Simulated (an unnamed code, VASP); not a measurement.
**One calculation of CsCl, two programs**

The input INCAR:

```
SYSTEM = CsCl
PREC = Accurate ; ENCUT = 500
EDIFF = 1E-6 ; ISMEAR = 0
SIGMA = 0.05 ; LREAL = .FALSE.
LASPH = .TRUE. ; NELM = 120
ALGO = Normal ; ISIF = 2
LWAVE = .FALSE. ; LCHARG = .FALSE.
GGA = PS ; NBANDS = 15
GGA_COMPAT = .FALSE.
```

The input KPOINTS:

```
Automatic mesh
0
G
  6 6 6
  0 0 0
```

Contents of POSCAR:

```
CsCl
1.0
    0.0000000000      3.7908000000      3.7908000000
    3.7908000000      0.0000000000      3.7908000000
    3.7908000000      3.7908000000      0.0000000000
Cs Cl
1 1
Direct
    0.0000000000      0.0000000000      0.0000000000
    0.5000000000      0.5000000000      0.5000000000
```

Input for the unnamed code:

```yaml
crystal:
  lattice:
    - [0.0, 3.7908, 3.7908]
    - [3.7908, 0.0, 3.7908]
    - [3.7908, 3.7908, 0.0]
  atoms:
    - { symbol: Cs, position: [0.0, 0.0, 0.0] }
    - { symbol: Cl, position: [0.5, 0.5, 0.5] }
basis:
  ecutwfc: 420
kpoints:
  mp_grid: { grid: [6, 6, 6] }
hamiltonian:
  xc: pbesol
scf:
  occupations: { method: gaussian, width: 0.05 }
output:
  forces: true
  stress: true
  eigenvalues: true
```

Change from the starting cell: strain +0.080 along x and y, +0.080 along z, atoms carried along.

Alike in both runs: task single point; functional PBEsol; k mesh 6 × 6 × 6; occupations gaussian, width 0.05 eV; no spin polarisation.

|  | VASP | unnamed code |
| --- | --- | --- |
| version | VASP 6.6.1 | unnamed code |
| potentials or method | VASP PAW PBE potentials, release 64 (Cs_sv, Cl), cutoff 500 eV | scalar-relativistic, plane waves, PAW |
| valence electrons in the cell | 16 | 16 |

```tsv
	VASP	unnamed code	unnamed code less VASP
gap on the k mesh at the Fermi level (eV)	4.21	4.22	+0.006
least direct gap on the mesh (eV)	4.21	4.22	+0.006
pressure (GPa)	-2.0	-2.0	+0.01
```

VASP's potentials were made for PBE, not for PBEsol.

Spin-orbit coupling is off throughout.
